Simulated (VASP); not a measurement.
# BaSi3 (P1) in VASP: single point with PBE

Aim: the single point of BaSi3 with PBE.

Everything below comes from runs of VASP 6.6.1. Logs are shortened: lines on timing, memory, paths and dates and some standing lists are left out, and cuts for length are marked.

**1. The cell of the first run**

The typed cell holds 4 atoms: a = 4.482 Å, b = 4.407 Å, c = 4.484 Å, α = 88.68°, β = 89.94°, γ = 88.14°.

**2. Single point, PBE (atoms moved at random and the cell strained at random)**

The input, INCAR:

```
  PREC = Accurate
  ENCUT = 520
  EDIFF = 1E-6
  ISMEAR = 0
  SIGMA = 0.05
  LREAL = False
  LASPH = True
  NELM = 100
  ALGO = Normal
  ISIF = 2
  LWAVE = False
  LCHARG = False
  GGA = PE
  NBANDS = 19
```

The input, KPOINTS:

```
regular mesh
0
Gamma
  8 8 8
```

The input, POSCAR:

```
BaSi3
1.0
    4.4817592626      0.0722314674      0.0018436053
    0.0722314674      4.4061453475      0.0512465683
    0.0018436053      0.0512465683      4.4840100804
Ba Si
1 3
Direct
   -0.0055619724     -0.0202425212     -0.0108772652
   -0.0043477014      0.4643422603      0.5057651944
    0.5072137357      0.5207161645      0.0052842582
    0.5026959381      0.0351840964      0.4998278126
```

Potentials or basis: VASP PAW PBE potentials, release 64 (Ba_sv, Si).

On the command line:

```
$ cat potpaw_PBE.64/Ba_sv/POTCAR potpaw_PBE.64/Si/POTCAR > POTCAR
$ mpirun -np 1 vasp_std > vasp.out
```

OUTCAR:

```text
PREC = Accurate
   ENCUT = 520
   EDIFF = 1E-6
   ISMEAR = 0
   LREAL = False
   LASPH = True
   NELM = 100
   ISIF = 2
   GGA = PE

 ion  position               nearest neighbor table
   1  0.994  0.980  0.989-   2 3.01   3 3.01   3 3.02   4 3.11   4 3.17   2 3.18   3 3.18   4 3.18
                             2 3.19   2 3.21   4 3.25   3 3.37
   2  0.996  0.464  0.506-   4 2.91   4 2.96   1 3.01   3 3.14   3 3.14   1 3.18   1 3.19   1 3.21

   3  0.507  0.521  0.005-   1 3.01   1 3.02   4 3.05   2 3.14   2 3.14   1 3.18   1 3.37
   4  0.503  0.035  0.500-   2 2.91   2 2.96   3 3.05   1 3.11   1 3.17   1 3.18   1 3.25

  LATTYP: Found a triclinic cell.
 ALAT       =     4.4070353322
 B/A-ratio  =     1.0170877551
 C/A-ratio  =     1.0175328659
 COS(alpha) =     0.0010065062
 COS(beta)  =     0.0230600134
 COS(gamma) =     0.0325041071

  Lattice vectors:

 A1 = (  -0.0722314674,  -4.4061453475,  -0.0512465683)
 A2 = (  -4.4817592626,  -0.0722314674,  -0.0018436053)
 A3 = (  -0.0018436053,  -0.0512465683,  -4.4840100804)

Analysis of symmetry for initial positions (statically):
=====================================================================
 Subroutine PRICEL returns:
 Original cell was already a primitive cell.

 Routine SETGRP: Setting up the symmetry group for a
 triclinic supercell.

 Subroutine GETGRP returns: Found  1 space group operations
 (whereof  1 operations were pure point group operations)
 out of a pool of  2 trial point group operations.

The static configuration has the point symmetry C_1 .

Analysis of symmetry for dynamics (positions and initial velocities):
=====================================================================
 Subroutine PRICEL returns:
 Original cell was already a primitive cell.

 Routine SETGRP: Setting up the symmetry group for a
 triclinic supercell.

 Subroutine GETGRP returns: Found  1 space group operations
 (whereof  1 operations were pure point group operations)
 out of a pool of  2 trial point group operations.

The dynamic configuration has the point symmetry C_1 .

 Subroutine INISYM returns: Found  1 space group operations
 (whereof  1 operations are pure point group operations),
 and found     1 'primitive' translations

----------------------------------------------------------------------------------------

                                     Primitive cell

  volume of cell :      88.5118

  direct lattice vectors                    reciprocal lattice vectors
     4.481759263  0.072231467  0.001843605     0.223185644 -0.003658179 -0.000049955
     0.072231467  4.406145347  0.051246568    -0.003658179  0.227045877 -0.002593343
     0.001843605  0.051246568  4.484010080    -0.000049955 -0.002593343  0.223044323

  length of vectors
     4.482341673  4.407035332  4.484303292     0.223215628  0.227090154  0.223059404

  position of ions in fractional coordinates (direct lattice)
     0.994438028  0.979757479  0.989122735
     0.995652299  0.464342260  0.505765194
     0.507213736  0.520716165  0.005284258
     0.502695938  0.035184096  0.499827813

  ion indices of the primitive-cell ions
   primitive index   ion index
                 1           1
                 2           2
                 3           3
                 4           4

----------------------------------------------------------------------------------------

 KPOINTS: regular mesh

Automatic generation of k-mesh.
 Grid dimensions read from file:
 generate k-points for:    8    8    8

 Generating k-lattice:

  Cartesian coordinates                     Fractional coordinates (reciprocal lattice)
     0.027898206 -0.000457272 -0.000006244     0.125000000 -0.000000000  0.000000000
    -0.000457272  0.028380735 -0.000324168     0.000000000  0.125000000  0.000000000
    -0.000006244 -0.000324168  0.027880540     0.000000000  0.000000000  0.125000000

  Length of vectors
     0.027901953  0.028386269  0.027882426

  Shift w.r.t. Gamma in fractional coordinates (k-lattice)
     0.000000000  0.000000000  0.000000000

 Subroutine IBZKPT returns following result:
 ===========================================

 Found    260 irreducible k-points:

 Following reciprocal coordinates:
            Coordinates               Weight
  0.000000  0.000000  0.000000      1.000000
  0.125000 -0.000000 -0.000000      2.000000
  0.250000 -0.000000 -0.000000      2.000000
  0.375000 -0.000000 -0.000000      2.000000
  0.500000 -0.000000 -0.000000      1.000000
  0.000000  0.125000 -0.000000      2.000000
[... 16 lines left out ...]
  0.125000  0.375000 -0.000000      2.000000
  0.250000  0.375000 -0.000000      2.000000
 [... further k-points ...]
   k-points           NKPTS =    260   k-points in BZ     NKDIM =    260   number of bands    NBANDS=     19
   number of dos      NEDOS =    301   number of ions     NIONS =      4
   total plane-waves  NPLWV =  46656
   dimension x,y,z NGX =    36 NGY =   36 NGZ =   36
   dimension x,y,z NGXF=    72 NGYF=   72 NGZF=   72
   ions per type =               1   3
   NGX,Y,Z   is equivalent  to a cutoff of  13.35, 13.58, 13.35 a.u.
   NGXF,Y,Z  is equivalent  to a cutoff of  26.70, 27.16, 26.69 a.u.
 SYSTEM =  unknown system
   PREC   = accura    normal or accurate (medium, high low for compatibility)
   ISTART =      0    job   : 0-new  1-cont  2-samecut
   ICHARG =      2    charge: 1-file 2-atom 10-const
   ISPIN  =      1    spin polarized calculation?
   LNONCOLLINEAR =      F non collinear calculations
   LSORBIT =      F    spin-orbit coupling
   LASPH  =      T    aspherical Exc in radial PAW
   ENCUT  =  520.0 eV  38.22 Ry    6.18 a.u.   8.33  8.19  8.34*2*pi/ulx,y,z
   NELM   =    100;   NELMIN=  2; NELMDL= -5     # of ELM steps
   EDIFF  = 0.1E-05   stopping-criterion for ELM
   LREAL  =      F    real-space projection
   EDIFFG = 0.1E-04   stopping-criterion for IOM
   NSW    =      0    number of steps for IOM
   IBRION =     -1    ionic relax: 0-MD 1-quasi-New 2-CG
   NFREE  =      0    steps in history (QN), initial steepest desc. (CG)
   ISIF   =      2    stress and relaxation
   ISYM   =      2    0-nonsym 1-usesym 2-fastsym
   POTIM  = 0.5000    time-step for ionic-motion
   TEBEG  =    0.0;   TEEND  =   0.0 temperature during run
   PSTRESS=    0.0 pullay stress
   NELECT =      22.0000    total number of electrons
   NUPDOWN=      -1.0000    fix difference up-down
   EMIN   =  10.00;   EMAX   =-10.00  energy-range for DOS
   EFERMI =   0.00;   METHOD = LEGACY
   ISMEAR =     0;   SIGMA  =   0.05  broadening in eV -4-tet -1-fermi 0-gaus
   EFERMI_NEDOS =   21; number of points for ismear=-14 and -15
   IALGO  =     38    algorithm
   IMIX   =      4    mixing-type and parameters
     AMIX     =   0.40;   BMIX     =  1.00
     AMIX_MAG =   1.60;   BMIX_MAG =  1.00
  volume/ion in A,a.u.               =      22.13       149.33
  Fermi-wavevector in a.u.,A,eV,Ry     =   1.029316  1.945125 14.415247  1.059491
  Thomas-Fermi vector in A             =   2.163357
   LORBIT       =      0    0 simple, 1 ext, 2 COOP (PROOUT), +10 PAW based schemes
   GGA     = PE    functional components
   LHFCALC =     F    Hartree Fock is set to
   AEXX    =    0.0000 exact exchange contribution
   IVDW    =     0    specifies the selected vdW correction
   LEPSILON=     F    determine dielectric tensor
   LRPA    =     F    only Hartree local field effects (RPA)
 non-spin polarized calculation
 Gauss-broadening in eV      SIGMA  =   0.05
  energy-cutoff  :      520.00
  volume of cell :       88.51
 maximum number of plane-waves:      2401
 NGX is ok and might be reduce to    36
   NGX = 17   NGY = 17   NGZ = 17

 number of electron      22.0000000 magnetization

 Free energy of the ion-electron system (eV)
  ---------------------------------------------------
  ext. energy  EPLUGINS =         0.00000000
  ---------------------------------------------------
  free energy    TOTEN  =       -16.50601721 eV

  energy without entropy =      -16.50474395  energy(sigma->0) =      -16.50538058

 E-fermi :   5.4894     XC(G=0): -10.0548

 val. band max:        5.4823377397   @ k =   0.1250   0.0000   0.1250
 cond. band min:       5.4936577475   @ k =  -0.3750   0.1250  -0.0000
 fundamental gap:      0.0113200078
 Fermi energy:         5.4893849162

 k-point     1 :       0.0000    0.0000    0.0000
  band No.  band energies     occupation
      1     -21.0479      2.00000
      2      -6.6199      2.00000
      3      -6.5814      2.00000
      4      -6.5194      2.00000
      5      -4.4501      2.00000
      6       0.1834      2.00000
[... 11 lines left out ...]
     18       8.7681      0.00000
     19       9.0166      0.00000

 k-point     2 :       0.1250   -0.0000   -0.0000
  band No.  band energies     occupation
      1     -21.0441      2.00000
      2      -6.7657      2.00000
      3      -6.5954      2.00000
      4      -6.5111      2.00000
      5      -4.2080      2.00000
      6       0.0525      2.00000
[... 11 lines left out ...]
     18       9.3312      0.00000
     19      10.1258      0.00000

 k-point     3 :       0.2500   -0.0000   -0.0000
  band No.  band energies     occupation
      1     -21.0349      2.00000
      2      -7.1004      2.00000
      3      -6.5673      2.00000
      4      -6.4835      2.00000
      5      -3.6463      2.00000
      6      -0.4941      2.00000
[... 11 lines left out ...]
     18      10.0728      0.00000
     19      10.3427      0.00000

 k-point     4 :       0.3750   -0.0000   -0.0000
  band No.  band energies     occupation
      1     -21.0256      2.00000
      2      -7.3696      2.00000
      3      -6.5376      2.00000
      4      -6.4549      2.00000
      5      -2.9397      2.00000
      6      -1.2868      2.00000
[... 407 lines left out ...]
     18      10.1434      0.00000
     19      12.0909      0.00000

 k-point    23 :       0.1250    0.3750   -0.0000
  band No.  band energies     occupation
      1     -21.0184      2.00000
      2      -7.3474      2.00000
      3      -6.6223      2.00000
      4      -6.4821      2.00000
      5      -2.8446      2.00000
      6      -1.0712      2.00000
[... 11 lines left out ...]
     18      10.5259      0.00000
     19      12.1105      0.00000

 k-point    24 :       0.2500    0.3750   -0.0000
  band No.  band energies     occupation
      1     -21.0100      2.00000
      2      -7.2552      2.00000
      3      -6.8768      2.00000
      4      -6.4569      2.00000
      5      -2.6137      2.00000
      6      -0.9545      2.00000
[... 11 lines left out ...]
     18      10.9705      0.00000
     19      11.8060      0.00000

 [... further k-points ...]

------------------------ aborting loop because EDIFF is reached ----------------------------------------

  FORCE on cell =-STRESS in cart. coord.  units (eV):
  Direction    XX          YY          ZZ          XY          YZ          ZX
  --------------------------------------------------------------------------------------
  -------------------------------------------------------------------------------------
  Total        0.9842139      2.3947723      0.9070806     -0.5951195     -0.7566774     -0.0339271
  in kB       17.8155271     43.3484324     16.4193156    -10.7724220    -13.6968255     -0.6141244
  external PRESSURE =      25.8610917 kB  Pullay stress =       0.0000000 kB

 VOLUME and BASIS-vectors are now :
 -----------------------------------------------------------------------------
  energy-cutoff  :      520.00
  volume of cell :       88.51
      direct lattice vectors                 reciprocal lattice vectors
     4.481759263  0.072231467  0.001843605     0.223185644 -0.003658179 -0.000049955
     0.072231467  4.406145347  0.051246568    -0.003658179  0.227045877 -0.002593343
     0.001843605  0.051246568  4.484010080    -0.000049955 -0.002593343  0.223044323

 POSITION                                       TOTAL-FORCE (eV/Angst)
 -----------------------------------------------------------------------------------
      4.52942      4.43947      4.48728         0.361164      0.364567      0.597962
      4.49675      2.14380      2.29349        -0.143217     -0.032957     -0.440465
      2.31083      2.33126      0.05131        -0.062478     -1.018571      0.132737
      2.25643      0.21695      2.24396        -0.155469      0.686961     -0.290234
 -----------------------------------------------------------------------------------
    total drift:                                0.000209     -0.000079      0.000163

  FREE ENERGIE OF THE ION-ELECTRON SYSTEM (eV)
  ---------------------------------------------------
  free  energy   TOTEN  =       -16.5060172074 eV

  energy  without entropy=      -16.5047439521  energy(sigma->0) =      -16.50538058
```

It took 5 min on 1 thread of Intel Xeon 8259CL, shared host; peak memory 0.51 GiB.

Results:

| Quantity | Value |
| --- | --- |
| Free energy | -16.5060 eV |
| Pressure | 2.6 GPa |
| Largest force | 1.029 eV/Å |
| Band gap on the k mesh | zero (bands 11 and 12 overlap by 1.59 eV) |

Forces in eV/Å, atoms in the order of the input:
```
Ba   0.361  0.365  0.598
Si  -0.143 -0.033 -0.440
Si  -0.062 -1.019  0.133
Si  -0.155  0.687 -0.290
```

Levels at points of the mesh, in eV from the Fermi level:
```tsv
k point	band 9	band 10	band 11	band 12	band 13	band 14
(0.00, 0.00, 0.00)	-1.95	-1.62	1.26	1.55	1.84	2.64
(0.50, 0.00, 0.00)	-2.24	-1.70	0.48	0.65	1.00	1.32
(0.00, 0.50, 0.00)	-2.49	-1.79	0.47	0.53	1.07	1.33
(0.50, 0.50, 0.00)	-1.30	-1.15	-0.66	-0.21	1.19	1.45
(0.00, 0.00, 0.50)	-2.26	-1.68	0.37	0.67	0.90	1.24
(0.50, 0.00, 0.50)	-1.26	-1.17	-0.52	0.10	1.39	1.58
(0.00, 0.50, 0.50)	-1.48	-1.24	-0.66	0.06	1.22	1.42
(0.50, 0.50, 0.50)	-1.51	-1.40	-1.11	3.95	4.85	5.01
```

Caveat: the cell differs from its parent crystal (atoms moved at random and the cell strained at random); spin-orbit coupling is left out, which moves the levels of the heavy elements; forces of over 1 eV/Å act on the atoms, so gaps and moduli don't describe the material at rest.
